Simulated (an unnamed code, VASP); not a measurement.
## ScAs4: VASP beside the unnamed code

```xyz
5
Lattice="4.3290 0.0000 0.0000 -2.1645 3.7490 0.0000 0.0000 0.0000 4.3635" Properties=species:S:1:pos:R:3 pbc="T T T"
Sc    0.0000    0.0000    2.1817
As    2.1645    0.0000    2.1817
As   -1.0822    1.8745    2.1817
As    1.0822    1.8745    2.1817
As    0.0000    0.0000    0.0000
```

Alike in both runs: task relaxation of cell and atoms; functional PBE; k mesh 6 × 6 × 4; occupations gaussian, width 0.1 eV; no spin polarisation.

|  | VASP | unnamed code |
| --- | --- | --- |
| version | VASP 6.6.1 | unnamed code |
| potentials or method | VASP PAW PBE potentials, release 64 (Sc_sv, As) | scalar-relativistic, plane waves, PAW |
| plane-wave cutoff (eV) | 500 | 420 |
| valence electrons in the cell | 31 | 71 |

```tsv
	VASP	unnamed code	unnamed code less VASP
gap on the k mesh at the Fermi level, each at its own relaxed structure (eV)	none	none	-
relaxed volume (Å³/atom)	27.45	27.50	+0.041
relaxed length of the cell vector where the two differ most in proportion (Å)	5.525	5.528	+0.0031
```

A gap of «none» marks a metal or a gap that the smearing closes. VASP's potentials hold 31 valence electrons a cell and the unnamed code's 71, so a difference there can come from the potentials and not from the codes.

Noted on VASP's run: the volume moved by over 15 %.

Wall times: PBE cell relaxation in the unnamed code, 2.7 min on one thread of Intel Xeon at 2.5 GHz (Skylake/Cascade Lake). The hosts were shared, and the unnamed code was a development build.
